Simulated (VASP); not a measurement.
# TiO (F-43m) in VASP: notebook

The runs below take TiO through single point, with r2SCAN.

Everything below comes from runs of VASP 6.6.1. Logs are shortened: lines on timing, memory, paths and dates and some standing lists are left out, and cuts for length are marked.

### 1 The cell of the first run

Symmetry: F-43m, No. 216, cubic system. Conventional cell: a = 4.939 Å, b = 4.939 Å, c = 4.939 Å, α = 90.00°, β = 90.00°, γ = 90.00°. Ti (site symmetry -43m) has 4 O at 2.14 Å within 2.8 Å. O (site symmetry -43m) has 4 Ti at 2.14 Å within 2.8 Å.

### 2 Single point, r2SCAN, collinear spin

Input file POSCAR:

```
TiO
1.0
    0.0000000000      2.4692916300      2.4692916300
    2.4692916300      0.0000000000      2.4692916300
    2.4692916300      2.4692916300      0.0000000000
Ti O
1 1
Direct
    0.0000000000      0.0000000000      0.0000000000
    0.2500000000      0.2500000000      0.2500000000
```

Input file INCAR.step1:

```
PREC = Accurate ; ENCUT = 660
ISMEAR = 0 ; SIGMA = 0.05
LREAL = F ; LASPH = T
NELM = 200 ; ISPIN = 2
MAGMOM = 0.9 0.02 ; LMAXMIX = 4
NBANDS = 20 ; GGA = PE
ALGO = Normal ; EDIFF = 1E-5
LWAVE = T ; LCHARG = F
GGA_COMPAT = F
```

Input file INCAR.step2:

```
PREC = Accurate ; ENCUT = 660
EDIFF = 1E-6 ; ISMEAR = 0
SIGMA = 0.05 ; LREAL = F
LASPH = T ; NELM = 200
ALGO = Normal ; ISIF = 2
LWAVE = F ; LCHARG = F
ISPIN = 2 ; MAGMOM = 0.9 0.02
LORBIT = 11 ; LMAXMIX = 4
METAGGA = R2SCAN ; LMIXTAU = T
NBANDS = 20 ; ISTART = 1
GGA_COMPAT = F
```

Input file KPOINTS:

```
regular mesh
0
Gamma
  7 7 7
```

Potentials or basis: VASP PAW PBE potentials, release 64 (Ti_sv, O).

Launch:

```bash
cat potpaw_PBE.64/Ti_sv/POTCAR potpaw_PBE.64/O/POTCAR > POTCAR
cp INCAR.step1 INCAR
mpirun -np 1 vasp_std > vasp.out
cp INCAR.step2 INCAR
mpirun -np 1 vasp_std > vasp.out
```

OUTCAR:

```text
PREC = Accurate
   ENCUT = 660
   EDIFF = 1E-6
   ISMEAR = 0
   LREAL = F
   LASPH = T
   NELM = 200
   ISIF = 2
   ISPIN = 2
   LORBIT = 11
   METAGGA = R2SCAN
   ISTART = 1

 ion  position               nearest neighbor table
   1  0.000  0.000  0.000-   2 2.14   2 2.14   2 2.14   2 2.14
   2  0.250  0.250  0.250-   1 2.14   1 2.14   1 2.14   1 2.14

  LATTYP: Found a face centered cubic cell.
 ALAT       =     4.9385832600

  Lattice vectors:

 A1 = (   0.0000000000,   2.4692916300,   2.4692916300)
 A2 = (   2.4692916300,   0.0000000000,   2.4692916300)
 A3 = (   2.4692916300,   2.4692916300,   0.0000000000)

Analysis of symmetry for initial positions (statically):
=====================================================================
 Subroutine PRICEL returns:
 Original cell was already a primitive cell.

 Routine SETGRP: Setting up the symmetry group for a
 face centered cubic supercell.

 Subroutine GETGRP returns: Found 24 space group operations
 (whereof 24 operations were pure point group operations)
 out of a pool of 48 trial point group operations.

The static configuration has the point symmetry T_d .

Analysis of symmetry for dynamics (positions and initial velocities):
=====================================================================
 Subroutine PRICEL returns:
 Original cell was already a primitive cell.

 Routine SETGRP: Setting up the symmetry group for a
 face centered cubic supercell.

 Subroutine GETGRP returns: Found 24 space group operations
 (whereof 24 operations were pure point group operations)
 out of a pool of 48 trial point group operations.

The dynamic configuration has the point symmetry T_d .

Analysis of structural, dynamic, and magnetic symmetry:
=====================================================================
 Subroutine PRICEL returns:
 Original cell was already a primitive cell.

 Routine SETGRP: Setting up the symmetry group for a
 face centered cubic supercell.

 Subroutine GETGRP returns: Found 24 space group operations
 (whereof 24 operations were pure point group operations)
 out of a pool of 48 trial point group operations.

The overall configuration has the point symmetry T_d .

 Subroutine INISYM returns: Found 24 space group operations
 (whereof 24 operations are pure point group operations),
 and found     1 'primitive' translations

----------------------------------------------------------------------------------------

                                     Primitive cell

  volume of cell :      30.1125

  direct lattice vectors                    reciprocal lattice vectors
     0.000000000  2.469291630  2.469291630    -0.202487221  0.202487221  0.202487221
     2.469291630  0.000000000  2.469291630     0.202487221 -0.202487221  0.202487221
     2.469291630  2.469291630  0.000000000     0.202487221  0.202487221 -0.202487221

  length of vectors
     3.492105713  3.492105713  3.492105713     0.350718155  0.350718155  0.350718155

  position of ions in fractional coordinates (direct lattice)
     0.000000000  0.000000000  0.000000000
     0.250000000  0.250000000  0.250000000

  ion indices of the primitive-cell ions
   primitive index   ion index
                 1           1
                 2           2

----------------------------------------------------------------------------------------

 KPOINTS: regular mesh

Automatic generation of k-mesh.
 Grid dimensions read from file:
 generate k-points for:    7    7    7

 Generating k-lattice:

  Cartesian coordinates                     Fractional coordinates (reciprocal lattice)
    -0.028926746  0.028926746  0.028926746     0.142857143  0.000000000  0.000000000
     0.028926746 -0.028926746  0.028926746     0.000000000  0.142857143  0.000000000
     0.028926746  0.028926746 -0.028926746     0.000000000  0.000000000  0.142857143

  Length of vectors
     0.050102594  0.050102594  0.050102594

  Shift w.r.t. Gamma in fractional coordinates (k-lattice)
     0.000000000  0.000000000  0.000000000

 Subroutine IBZKPT returns following result:
 ===========================================

 Found     20 irreducible k-points:

 Following reciprocal coordinates:
            Coordinates               Weight
  0.000000  0.000000  0.000000      1.000000
  0.142857  0.000000  0.000000      8.000000
  0.285714  0.000000  0.000000      8.000000
  0.428571  0.000000  0.000000      8.000000
  0.142857  0.142857  0.000000      6.000000
  0.285714  0.142857  0.000000     24.000000
[... 12 lines left out ...]
 -0.428571  0.428571  0.142857     24.000000
 -0.285714  0.428571  0.142857     24.000000
   k-points           NKPTS =     20   k-points in BZ     NKDIM =     20   number of bands    NBANDS=     20
   number of dos      NEDOS =    301   number of ions     NIONS =      2
   total plane-waves  NPLWV =  27000
   dimension x,y,z NGX =    30 NGY =   30 NGZ =   30
   dimension x,y,z NGXF=    60 NGYF=   60 NGZF=   60
   ions per type =               1   1
   NGX,Y,Z   is equivalent  to a cutoff of  14.28, 14.28, 14.28 a.u.
   NGXF,Y,Z  is equivalent  to a cutoff of  28.56, 28.56, 28.56 a.u.
 SYSTEM =  unknown system
   PREC   = accura    normal or accurate (medium, high low for compatibility)
   ISTART =      1    job   : 0-new  1-cont  2-samecut
   ICHARG =      0    charge: 1-file 2-atom 10-const
   ISPIN  =      2    spin polarized calculation?
   LNONCOLLINEAR =      F non collinear calculations
   LSORBIT =      F    spin-orbit coupling
   LASPH  =      T    aspherical Exc in radial PAW
   ENCUT  =  660.0 eV  48.51 Ry    6.96 a.u.   7.32  7.32  7.32*2*pi/ulx,y,z
   NELM   =    200;   NELMIN=  2; NELMDL=  0     # of ELM steps
   EDIFF  = 0.1E-05   stopping-criterion for ELM
   LREAL  =      F    real-space projection
   EDIFFG = 0.1E-04   stopping-criterion for IOM
   NSW    =      0    number of steps for IOM
   IBRION =     -1    ionic relax: 0-MD 1-quasi-New 2-CG
   NFREE  =      0    steps in history (QN), initial steepest desc. (CG)
   ISIF   =      2    stress and relaxation
   ISYM   =      2    0-nonsym 1-usesym 2-fastsym
   POTIM  = 0.5000    time-step for ionic-motion
   TEBEG  =    0.0;   TEEND  =   0.0 temperature during run
   PSTRESS=    0.0 pullay stress
   NELECT =      18.0000    total number of electrons
   NUPDOWN=      -1.0000    fix difference up-down
   EMIN   =  10.00;   EMAX   =-10.00  energy-range for DOS
   EFERMI =   0.00;   METHOD = LEGACY
   ISMEAR =     0;   SIGMA  =   0.05  broadening in eV -4-tet -1-fermi 0-gaus
   EFERMI_NEDOS =   21; number of points for ismear=-14 and -15
   IALGO  =     38    algorithm
   IMIX   =      4    mixing-type and parameters
     AMIX     =   0.40;   BMIX     =  1.00
     AMIX_MAG =   1.60;   BMIX_MAG =  1.00
  volume/ion in A,a.u.               =      15.06       101.60
  Fermi-wavevector in a.u.,A,eV,Ry     =   1.379060  2.606046 25.875663  1.901808
  Thomas-Fermi vector in A             =   2.504065
   LORBIT       =     11    0 simple, 1 ext, 2 COOP (PROOUT), +10 PAW based schemes
   METAGGA = R2SCAN    functional components
   LHFCALC =     F    Hartree Fock is set to
   AEXX    =    0.0000 exact exchange contribution
   IVDW    =     0    specifies the selected vdW correction
   LEPSILON=     F    determine dielectric tensor
   LRPA    =     F    only Hartree local field effects (RPA)
 spin polarized calculation
 Gauss-broadening in eV      SIGMA  =   0.05
  energy-cutoff  :      660.00
  volume of cell :       30.11
 maximum number of plane-waves:      1211
 NGX is ok and might be reduce to    30

 number of electron      18.0000001 magnetization      -0.5717264

 Free energy of the ion-electron system (eV)
  ---------------------------------------------------
  ext. energy  EPLUGINS =         0.00000000
  ---------------------------------------------------
  free energy    TOTEN  =       -23.18080545 eV

  energy without entropy =      -23.17867343  energy(sigma->0) =      -23.17973944

 E-fermi :   6.5425     XC(G=0): -10.9778

 val. band max:        6.5253223060   @ k =  -0.2857   0.2857   0.0000
 cond. band min:       6.5509887856   @ k =   0.4286   0.0000   0.0000
 fundamental gap:      0.0256664796
 Fermi energy:         6.5424645466

 spin component 1

 k-point     1 :       0.0000    0.0000    0.0000
  band No.  band energies     occupation
      1     -53.6270      1.00000
      2     -28.7671      1.00000
      3     -28.7671      1.00000
      4     -28.7671      1.00000
      5     -14.9433      1.00000
      6       0.1998      1.00000
[... 12 lines left out ...]
     19      24.3327      0.00000
     20      24.3327      0.00000
[... 415 lines left out ...]
 k-point    20 :      -0.2857    0.4286    0.1429
  band No.  band energies     occupation
      1     -53.6079      1.00000
      2     -28.9093      1.00000
      3     -28.8493      1.00000
      4     -28.8126      1.00000
      5     -14.5018      1.00000
      6      -0.1369      1.00000
[... 12 lines left out ...]
     19      25.8710      0.00000
     20      26.7354      0.00000
 Fermi energy:         6.5424645466

 spin component 2

 k-point     1 :       0.0000    0.0000    0.0000
  band No.  band energies     occupation
      1     -54.3208      1.00000
      2     -29.4618      1.00000
      3     -29.4618      1.00000
      4     -29.4618      1.00000
      5     -14.9132      1.00000
      6       0.1451      1.00000
[... 12 lines left out ...]
     19      24.0685      0.00000
     20      24.0685      0.00000
[... 415 lines left out ...]
 k-point    20 :      -0.2857    0.4286    0.1429
  band No.  band energies     occupation
      1     -54.3025      1.00000
      2     -29.5948      1.00000
      3     -29.5400      1.00000
      4     -29.5054      1.00000
      5     -14.4724      1.00000
      6      -0.2300      1.00000
[... 12 lines left out ...]
     19      25.5094      0.00000
     20      26.4810      0.00000

------------------------ aborting loop because EDIFF is reached ----------------------------------------

  FORCE on cell =-STRESS in cart. coord.  units (eV):
  Direction    XX          YY          ZZ          XY          YZ          ZX
  --------------------------------------------------------------------------------------
  -------------------------------------------------------------------------------------
  Total       -4.4468995     -4.4468995     -4.4468995      0.0000000      0.0000000     -0.0000000
  in kB     -236.6032713   -236.6032713   -236.6032713      0.0000000      0.0000000     -0.0000000
  external PRESSURE =    -236.6032713 kB  Pullay stress =       0.0000000 kB

 VOLUME and BASIS-vectors are now :
 -----------------------------------------------------------------------------
  energy-cutoff  :      660.00
  volume of cell :       30.11
      direct lattice vectors                 reciprocal lattice vectors
     0.000000000  2.469291630  2.469291630    -0.202487221  0.202487221  0.202487221
     2.469291630  0.000000000  2.469291630     0.202487221 -0.202487221  0.202487221
     2.469291630  2.469291630  0.000000000     0.202487221  0.202487221 -0.202487221

 POSITION                                       TOTAL-FORCE (eV/Angst)
 -----------------------------------------------------------------------------------
      0.00000      0.00000      0.00000        -0.000000     -0.000000     -0.000000
      1.23465      1.23465      1.23465         0.000000      0.000000      0.000000
 -----------------------------------------------------------------------------------
    total drift:                               -0.000000     -0.000000     -0.000000

  FREE ENERGIE OF THE ION-ELECTRON SYSTEM (eV)
  ---------------------------------------------------
  free  energy   TOTEN  =       -23.1808054548 eV

  energy  without entropy=      -23.1786734336  energy(sigma->0) =      -23.17973944

 total charge

# of ion       s       p       d       tot
------------------------------------------
    1        2.128   6.097   1.794  10.019
    2        1.560   3.436   0.000   4.996
--------------------------------------------------
tot          3.688   9.533   1.794  15.015

 magnetization (x)

# of ion       s       p       d       tot
------------------------------------------
    1       -0.005  -0.001  -0.510  -0.516
    2        0.001   0.024   0.000   0.025
--------------------------------------------------
tot         -0.004   0.023  -0.510  -0.491
```

Run time: 4 min. Hardware: 1 thread of Intel Xeon (Emerald Rapids), shared host; peak memory 0.21 GiB.

What came out:

```yaml
Free_energy: -23.1808 eV
Pressure: -23.7 GPa
Net_moment: -0.57 μB per cell
Site_moments: Ti -0.52; O +0.03 μB
Valence_electrons_inside_the_program's_atomic_spheres: Ti 10.02; O 5.00
```

Caveat: the cell stands under tension; the PAW data sets were made with another functional, which shifts forces and pressure a little; semilocal functionals often make such compounds metallic where correlation or magnetic order opens a gap, which also shifts bond lengths.

(Part 1 of 3 ends here.)
